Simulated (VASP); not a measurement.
# Hf8HO16 (a cell with a defect) in VASP: settings compared

Aim: see how the results for Hf8HO16 (a cell with a defect) move with the level of theory and the settings. Levels: LDA, PBE. Tasks: single point.

Everything below comes from runs of VASP 6.6.1. Logs are shortened: lines on timing, memory, paths and dates and some standing lists are left out, and cuts for length are marked.

### 1 The cell of the first run

The cell holds a defect, 25 atoms: a = 7.328 Å, b = 7.328 Å, c = 7.328 Å, α = 121.07°, β = 121.07°, γ = 88.16°.

### 2 Single point, LDA

File INCAR:

```
ALGO = Normal
EDIFF = 1E-6
ENCUT = 520
GGA = CA
GGA_COMPAT = False
ISIF = 2
ISMEAR = -1
LASPH = True
LCHARG = False
LREAL = False
LWAVE = False
NBANDS = 106
NELECT = 176.0
NELM = 120
PREC = Accurate
SIGMA = 0.01
```

File KPOINTS:

```
Automatic mesh
0
Gamma
  1 1 1
  0.25 0.25 0.25
```

File POSCAR:

```
Hf8HO16
1.0
   -3.6047748000      3.6047748000      5.2647067900
    3.6047748000     -3.6047748000      5.2647067900
    3.6047748000      3.6047748000     -5.2647067900
Hf O H
8 16 1
Direct
    0.0040813500     -0.0097289600      0.5301871400
    0.0283524700      0.5401057500      0.0333785600
    0.5296765500      0.0548528300      0.0514958900
    0.5148331900      0.4754369900      0.5319919300
    0.0374004900      0.0256986300      0.0316768700
   -0.0090962500      0.5061831700      0.5336377200
    0.4919782400      0.0124480100      0.5291143100
    0.5401655000      0.5254630700      0.0314884200
   -0.0024981900      0.3140286600      0.6752985900
    0.1171252500      0.9022221600      0.2884102400
    0.6171021300      0.4043802000      0.2896188100
    0.4743393900      0.8016755700      0.6596309500
    0.3894202500      0.1684340000      0.7881561300
    0.3627860800      0.6782753900      0.1773227600
    0.8564328200      0.1727262100      0.1704531700
    0.8772186900      0.6718849900      0.7848393300
    0.1800113800      0.3613435200      0.1792618900
    0.1758682200      0.8799152900      0.7833564000
    0.6732208100      0.3770778600      0.7837093700
    0.6773174200      0.8634283600      0.1779426100
    0.4036212300      0.1147376300      0.2846883300
    0.3159281000      0.4965587500      0.6735260500
    0.8105511700     -0.0082365400      0.6760905700
    0.9026718200      0.6131579000      0.2852770000
    0.3158630100      0.7536406400      0.5923050600
```

Potentials or basis: VASP PAW LDA potentials, release 64 (Hf_pv, O, H).

Command:

```console
cat potpaw_LDA.64/Hf_pv/POTCAR potpaw_LDA.64/O/POTCAR potpaw_LDA.64/H/POTCAR > POTCAR
mpirun -np 1 vasp_std > vasp.out
```

OUTCAR:

```text
EDIFF = 1E-6
   ENCUT = 520
   GGA = CA
   ISIF = 2
   ISMEAR = -1
   LASPH = True
   LREAL = False
   NELECT = 176.0
   NELM = 120
   PREC = Accurate

 ion  position               nearest neighbor table
   1  0.004  0.990  0.530-   9 2.05  10 2.13  20 2.13  23 2.17  18 2.18  24 2.25  13 2.33   8 3.40
                             5 3.42   2 3.52   6 3.57   3 3.57   7 3.59   3 3.69   2 3.73   7 3.75
   2  0.028  0.540  0.033-  17 2.05  14 2.13  19 2.14   9 2.15  10 2.17  16 2.27  24 2.29   6 3.40
                             7 3.43   4 3.45   1 3.52   5 3.57   8 3.58   1 3.73   8 3.76   5 3.76
   3  0.530  0.055  0.051-  20 2.05  11 2.09  15 2.11  18 2.14  21 2.19  13 2.24  12 2.28   4 3.33
                             6 3.34   8 3.53   7 3.54   5 3.54   1 3.57   1 3.69   5 3.79   8 3.81
   4  0.515  0.475  0.532-  19 2.09  11 2.09  22 2.15  21 2.15  12 2.15  17 2.18  16 2.23   3 3.33
                             8 3.39   7 3.39   5 3.40   2 3.45   6 3.50   2 3.81   6 3.84
   5  0.037  0.026  0.032-  15 2.03  23 2.12  16 2.13  17 2.14  21 2.19  10 2.30  18 2.30   4 3.40
                             1 3.42   7 3.49   6 3.52   3 3.54   2 3.57   6 3.73   7 3.74   2 3.76
   6  0.991  0.506  0.534-  22 2.07   9 2.13  24 2.14  15 2.18  16 2.18  11 2.23  18 2.28   3 3.34
                             2 3.40   4 3.50   5 3.52   8 3.53   1 3.57   8 3.73   5 3.73   1 3.77
   7  0.492  0.012  0.529-  23 2.05  21 2.09  13 2.16  14 2.16  19 2.22  10 2.23  12 2.23   4 3.39
                             2 3.43   5 3.49   8 3.50   3 3.54   1 3.59   8 3.74   5 3.74   1 3.75
   8  0.540  0.525  0.031-  14 2.05  13 2.14  20 2.14  22 2.15  24 2.17  19 2.27  11 2.30   4 3.39
                             1 3.40   7 3.50   6 3.53   3 3.53   2 3.58   6 3.73   7 3.74   2 3.76
   9  0.998  0.314  0.675-   1 2.05   6 2.13   2 2.15
  10  0.117  0.902  0.288-   1 2.13   2 2.17   7 2.23   5 2.30
  11  0.617  0.404  0.290-   3 2.09   4 2.09   6 2.23   8 2.30
  12  0.474  0.802  0.660-  25 0.99   4 2.15   7 2.23   3 2.28
  13  0.389  0.168  0.788-   8 2.14   7 2.16   3 2.24   1 2.33
  14  0.363  0.678  0.177-   8 2.05   2 2.13   7 2.16
  15  0.856  0.173  0.170-   5 2.03   3 2.11   6 2.18
  16  0.877  0.672  0.785-   5 2.13   6 2.18   4 2.23   2 2.27
  17  0.180  0.361  0.179-   2 2.05   5 2.14   4 2.18
  18  0.176  0.880  0.783-   3 2.14   1 2.18   6 2.28   5 2.30
  19  0.673  0.377  0.784-   4 2.09   2 2.14   7 2.22   8 2.27
  20  0.677  0.863  0.178-   3 2.05   1 2.13   8 2.14
  21  0.404  0.115  0.285-   7 2.09   4 2.15   5 2.19   3 2.19
  22  0.316  0.497  0.674-   6 2.07   4 2.15   8 2.15
  23  0.811  0.992  0.676-   7 2.05   5 2.12   1 2.17
  24  0.903  0.613  0.285-   6 2.14   8 2.17   1 2.25   2 2.29
  25  0.316  0.754  0.592-  12 0.99

  LATTYP: Found a body centered tetragonal cell.
 ALAT       =     7.2095496000
 C/A-ratio  =     1.4604814675

  Lattice vectors:

 A1 = (  -3.6047748000,   3.6047748000,   5.2647067900)
 A2 = (   3.6047748000,  -3.6047748000,   5.2647067900)
 A3 = (   3.6047748000,   3.6047748000,  -5.2647067900)

Analysis of symmetry for initial positions (statically):
=====================================================================
 Subroutine PRICEL returns:
 Original cell was already a primitive cell.

 Routine SETGRP: Setting up the symmetry group for a
 body centered tetragonal supercell.

 Subroutine GETGRP returns: Found  1 space group operations
 (whereof  1 operations were pure point group operations)
 out of a pool of 16 trial point group operations.

The static configuration has the point symmetry C_1 .

Analysis of symmetry for dynamics (positions and initial velocities):
=====================================================================
 Subroutine PRICEL returns:
 Original cell was already a primitive cell.

 Routine SETGRP: Setting up the symmetry group for a
 body centered tetragonal supercell.

 Subroutine GETGRP returns: Found  1 space group operations
 (whereof  1 operations were pure point group operations)
 out of a pool of 16 trial point group operations.

The dynamic configuration has the point symmetry C_1 .

 Subroutine INISYM returns: Found  1 space group operations
 (whereof  1 operations are pure point group operations),
 and found     1 'primitive' translations

----------------------------------------------------------------------------------------

                                     Primitive cell

  volume of cell :     273.6469

  direct lattice vectors                    reciprocal lattice vectors
    -3.604774800  3.604774800  5.264706790     0.000000000  0.138704920  0.094972051
     3.604774800 -3.604774800  5.264706790     0.138704920  0.000000000  0.094972051
     3.604774800  3.604774800 -5.264706790     0.138704920  0.138704920  0.000000000

  length of vectors
     7.328433687  7.328433687  7.328433687     0.168103377  0.168103377  0.196158379

  position of ions in fractional coordinates (direct lattice)
     0.004081350  0.990271040  0.530187140
     0.028352470  0.540105750  0.033378560
     0.529676550  0.054852830  0.051495890
     0.514833190  0.475436990  0.531991930
     0.037400490  0.025698630  0.031676870
     0.990903750  0.506183170  0.533637720
[... 17 lines left out ...]
     0.902671820  0.613157900  0.285277000
     0.315863010  0.753640640  0.592305060

  ion indices of the primitive-cell ions
   primitive index   ion index
                 1           1
                 2           2
                 3           3
                 4           4
                 5           5
                 6           6
[... 17 lines left out ...]
                24          24
                25          25

----------------------------------------------------------------------------------------

 KPOINTS: Automatic mesh

Automatic generation of k-mesh.
 Grid dimensions read from file:
 generate k-points for:    1    1    1

 Generating k-lattice:

  Cartesian coordinates                     Fractional coordinates (reciprocal lattice)
     0.000000000  0.138704920  0.094972051     1.000000000 -0.000000000  0.000000000
     0.138704920  0.000000000  0.094972051    -0.000000000  1.000000000  0.000000000
     0.138704920  0.138704920  0.000000000     0.000000000  0.000000000  1.000000000

  Length of vectors
     0.168103377  0.168103377  0.196158379

  Shift w.r.t. Gamma in fractional coordinates (k-lattice)
     0.250000000  0.250000000  0.250000000

 Subroutine IBZKPT returns following result:
 ===========================================

 Found      1 irreducible k-points:

 Following reciprocal coordinates:
            Coordinates               Weight
  0.250000  0.250000  0.250000      2.000000
   k-points           NKPTS =      1   k-points in BZ     NKDIM =      1   number of bands    NBANDS=    106
   number of dos      NEDOS =    301   number of ions     NIONS =     25
   total plane-waves  NPLWV = 175616
   dimension x,y,z NGX =    56 NGY =   56 NGZ =   56
   dimension x,y,z NGXF=   112 NGYF=  112 NGZF=  112
   ions per type =               8  16   1
   NGX,Y,Z   is equivalent  to a cutoff of  12.70, 12.70, 12.70 a.u.
   NGXF,Y,Z  is equivalent  to a cutoff of  25.41, 25.41, 25.41 a.u.
 SYSTEM =  unknown system
   PREC   = accura    normal or accurate (medium, high low for compatibility)
   ISTART =      0    job   : 0-new  1-cont  2-samecut
   ICHARG =      2    charge: 1-file 2-atom 10-const
   ISPIN  =      1    spin polarized calculation?
   LNONCOLLINEAR =      F non collinear calculations
   LSORBIT =      F    spin-orbit coupling
   LASPH  =      T    aspherical Exc in radial PAW
   ENCUT  =  520.0 eV  38.22 Ry    6.18 a.u.  13.63 13.63 13.63*2*pi/ulx,y,z
   NELM   =    120;   NELMIN=  2; NELMDL= -5     # of ELM steps
   EDIFF  = 0.1E-05   stopping-criterion for ELM
   LREAL  =      F    real-space projection
   EDIFFG = 0.1E-04   stopping-criterion for IOM
   NSW    =      0    number of steps for IOM
   IBRION =     -1    ionic relax: 0-MD 1-quasi-New 2-CG
   NFREE  =      0    steps in history (QN), initial steepest desc. (CG)
   ISIF   =      2    stress and relaxation
   ISYM   =      2    0-nonsym 1-usesym 2-fastsym
   POTIM  = 0.5000    time-step for ionic-motion
   TEBEG  =    0.0;   TEEND  =   0.0 temperature during run
   PSTRESS=    0.0 pullay stress
   NELECT =     176.0000    total number of electrons
   NUPDOWN=      -1.0000    fix difference up-down
   EMIN   =  10.00;   EMAX   =-10.00  energy-range for DOS
   EFERMI =   0.00;   METHOD = LEGACY
   ISMEAR =    -1;   SIGMA  =   0.01  broadening in eV -4-tet -1-fermi 0-gaus
   EFERMI_NEDOS =   21; number of points for ismear=-14 and -15
   IALGO  =     38    algorithm
   IMIX   =      4    mixing-type and parameters
     AMIX     =   0.40;   BMIX     =  1.00
     AMIX_MAG =   1.60;   BMIX_MAG =  1.00
  volume/ion in A,a.u.               =      10.95        73.87
  Fermi-wavevector in a.u.,A,eV,Ry     =   1.413130  2.670429 27.169984  1.996937
  Thomas-Fermi vector in A             =   2.534808
   LORBIT       =      0    0 simple, 1 ext, 2 COOP (PROOUT), +10 PAW based schemes
   GGA     = CA    functional components
   LHFCALC =     F    Hartree Fock is set to
   AEXX    =    0.0000 exact exchange contribution
   IVDW    =     0    specifies the selected vdW correction
   LEPSILON=     F    determine dielectric tensor
   LRPA    =     F    only Hartree local field effects (RPA)
 non-spin polarized calculation
  energy-cutoff  :      520.00
  volume of cell :      273.65
 maximum number of plane-waves:      7352
 NGX is ok and might be reduce to    54
   NGX = 27   NGY = 27   NGZ = 27

 number of electron     175.9999997 magnetization

 Free energy of the ion-electron system (eV)
  ---------------------------------------------------
  ext. energy  EPLUGINS =         0.00000000
  ---------------------------------------------------
  free energy    TOTEN  =      -273.54061194 eV

  energy without entropy =     -273.54061194  energy(sigma->0) =     -273.54061194

 E-fermi :   3.3027     XC(G=0): -12.0557

 val. band max:        2.9488056985   @ k =   0.2500   0.2500   0.2500
 cond. band min:       7.4341675481   @ k =   0.2500   0.2500   0.2500
 fundamental gap:      4.4853618496
 Fermi energy:         3.3027268534

 k-point     1 :       0.2500    0.2500    0.2500
  band No.  band energies     occupation
      1     -26.3475      2.00000
      2     -26.2797      2.00000
      3     -26.1931      2.00000
      4     -26.1614      2.00000
      5     -26.1434      2.00000
      6     -26.1227      2.00000
[... 92 lines left out ...]
     99       8.8341      0.00000
    100       8.8923      0.00000
 [bands above 100 left out]

------------------------ aborting loop because EDIFF is reached ----------------------------------------

  FORCE on cell =-STRESS in cart. coord.  units (eV):
  Direction    XX          YY          ZZ          XY          YZ          ZX
  --------------------------------------------------------------------------------------
  -------------------------------------------------------------------------------------
  Total      -33.1031865    -36.4371524    -31.2030399      3.0147052     -1.8105204      1.0464900
  in kB     -193.8161339   -213.3362000   -182.6909491     17.6508238    -10.6004318      6.1271031
  external PRESSURE =    -196.6144277 kB  Pullay stress =       0.0000000 kB

 VOLUME and BASIS-vectors are now :
 -----------------------------------------------------------------------------
  energy-cutoff  :      520.00
  volume of cell :      273.65
      direct lattice vectors                 reciprocal lattice vectors
    -3.604774800  3.604774800  5.264706790     0.000000000  0.138704920  0.094972051
     3.604774800 -3.604774800  5.264706790     0.138704920  0.000000000  0.094972051
     3.604774800  3.604774800 -5.264706790     0.138704920  0.138704920  0.000000000

 POSITION                                       TOTAL-FORCE (eV/Angst)
 -----------------------------------------------------------------------------------
      5.46620     -1.64379      2.44369        -0.050066     -0.088799     -0.127753
      1.96508     -1.72443      2.81704        -0.052843     -0.035061      0.119823
     -1.52600      1.89726      2.80627         0.059494      0.003710      0.118910
      1.77570      2.05973      2.41270        -0.116031      0.021690     -0.137149
      0.07201      0.15637      0.16543         0.000414     -0.090973      0.085851
      0.17634      3.67095      5.07228        -0.033144     -0.055455     -0.151374
[... 17 lines left out ...]
     -0.01527      2.07199      6.47850         0.117590     -0.059450     -0.052279
      3.71322      0.55704      2.51231         0.108541     -0.327678     -0.419284
 -----------------------------------------------------------------------------------
    total drift:                                0.000391     -0.000317     -0.000264

  FREE ENERGIE OF THE ION-ELECTRON SYSTEM (eV)
  ---------------------------------------------------
  free  energy   TOTEN  =      -273.5406119383 eV

  energy  without entropy=     -273.5406119383  energy(sigma->0) =     -273.54061194
```

It took 74 s on 1 thread of Intel Xeon (Emerald Rapids), shared host; peak memory 0.33 GiB.

What came out:

| Item | Value |
| --- | --- |
| Free energy | -273.5406 eV |
| Largest force | 0.552 eV/Å |

Forces on the atoms (eV/Å):
```
Hf  -0.050 -0.089 -0.128
Hf  -0.053 -0.035  0.120
Hf   0.059  0.004  0.119
Hf  -0.116  0.022 -0.137
Hf   0.000 -0.091  0.086
Hf  -0.033 -0.055 -0.151
Hf  -0.025 -0.049 -0.072
Hf  -0.017 -0.027  0.121
O    0.014  0.024  0.063
O   -0.083  0.125 -0.077
O   -0.127  0.153 -0.139
O   -0.082  0.347  0.422
O   -0.077  0.107  0.077
O    0.002  0.023 -0.054
O    0.011  0.045 -0.066
O   -0.106  0.093  0.051
O    0.041 -0.005 -0.059
O    0.039 -0.076  0.103
O    0.057 -0.157  0.076
O    0.072  0.038 -0.052
O    0.135 -0.034  0.022
O    0.041  0.008  0.070
O    0.070  0.018  0.078
O    0.118 -0.059 -0.052
H    0.109 -0.328 -0.419
```

Caveat: the k points lie up to 1.06 Å⁻¹ apart, too coarse for converged energies, forces and pressures; the cell carries a net charge on a neutralising background, which shifts energy and pressure; the cell is charged against a uniform background, so pressure and absolute levels hang on convention; spin-orbit coupling is left out, which moves the levels of the heavy elements.

### 3 Single point, PBE

File INCAR:

```
PREC = Accurate
ENCUT = 520
EDIFF = 1E-6
ISMEAR = -1
SIGMA = 0.01
LREAL = F
LASPH = T
NELM = 120
ALGO = Normal
ISIF = 2
LWAVE = F
LCHARG = F
GGA = PE
NBANDS = 106
NELECT = 178.0
GGA_COMPAT = F
```

KPOINTS is that of step 2.

File POSCAR:

```
Hf8HO16
1.0
   -3.6047748000      3.6047748000      5.2647067900
    3.6047748000     -3.6047748000      5.2647067900
    3.6047748000      3.6047748000     -5.2647067900
Hf O H
8 16 1
Direct
    0.0277903154      0.0546340173      0.5445514932
   -0.0013149937      0.5039849490      0.0133538162
    0.5080257826     -0.0040994132      0.0398821030
    0.4897279780      0.5298189707      0.4932543914
   -0.0214726363      0.0104118798      0.0369616709
    0.0362460700      0.5333091598      0.5380417939
    0.5395959097      0.0416623079      0.5419707495
    0.5012471450      0.5235868207      0.0433673416
    0.1157889614      0.4124004168      0.7810727871
    0.0162760366      0.8386143696      0.2058077248
    0.5318665395      0.3340251930      0.1964837027
    0.6024432392      0.9019616724      0.7788296512
    0.3716340519      0.1925116280      0.6999446956
    0.3912079138      0.6976129076      0.2904567020
    0.8593914457      0.1673821973      0.2849072569
    0.8637970259      0.6857122535      0.6960860634
    0.1747809055      0.3481025510      0.3472115651
    0.1707718646      0.8717830623      0.6823836818
    0.6689865147      0.3738483829      0.6704819674
    0.6803064330      0.8899474070      0.3007656678
    0.3152396641      0.0081523809      0.1773499138
    0.4055168974      0.6394921238      0.8085295647
    0.8917187537      0.1291300616      0.7962285189
    0.8266621201      0.5087992677      0.1791884475
    0.2183168870      0.3778638857      0.1165384867
```

Potentials or basis: VASP PAW PBE potentials, release 64 (Hf_pv, O, H).

Command:

```console
cat potpaw_PBE.64/Hf_pv/POTCAR potpaw_PBE.64/O/POTCAR potpaw_PBE.64/H/POTCAR > POTCAR
mpirun -np 1 vasp_std > vasp.out
```

Wall time 3.2 min (1 thread of Intel Xeon 8481C, shared host); peak memory 0.42 GiB.

The run converged. Its results:

```
Free energy   : -238.1854 eV
Largest force : 0.104 eV/Å
```

Forces on the atoms (eV/Å):
```
Hf  -0.060 -0.068  0.052
Hf  -0.024 -0.079 -0.031
Hf  -0.049 -0.020 -0.022
Hf  -0.041  0.041  0.004
Hf   0.006  0.031 -0.036
Hf  -0.079  0.021 -0.001
Hf  -0.052 -0.020  0.046
Hf  -0.017 -0.033 -0.045
O   -0.004  0.021 -0.043
O    0.013 -0.027  0.029
O    0.025 -0.041 -0.008
O    0.010  0.048 -0.026
O    0.010  0.011 -0.004
O   -0.020  0.055  0.035
O   -0.023  0.024  0.004
O    0.007  0.026  0.036
O    0.044 -0.026  0.009
O    0.017  0.015 -0.005
O    0.008 -0.011 -0.023
O    0.044  0.010  0.023
O    0.010  0.013  0.025
O    0.086  0.005 -0.033
O    0.055 -0.010 -0.018
O    0.013  0.005  0.034
H    0.021  0.010 -0.002
```

Levels at points of the mesh, in eV from the Fermi level:
| k point | band 87 | band 88 | band 89 | band 90 | band 91 | band 92 |
| --- | --- | --- | --- | --- | --- | --- |
| (0.25, 0.25, 0.25) | -1.95 | -1.87 | -0.30 | 2.47 | 2.86 | 3.02 |

Caveat: the k points lie up to 1.06 Å⁻¹ apart, too coarse for converged energies, forces and pressures; the cell carries a net charge on a neutralising background, which shifts energy and pressure; the cell is charged against a uniform background, so pressure and absolute levels hang on convention; spin-orbit coupling is left out, which moves the levels of the heavy elements.

(Continued in part 2 of 2.)
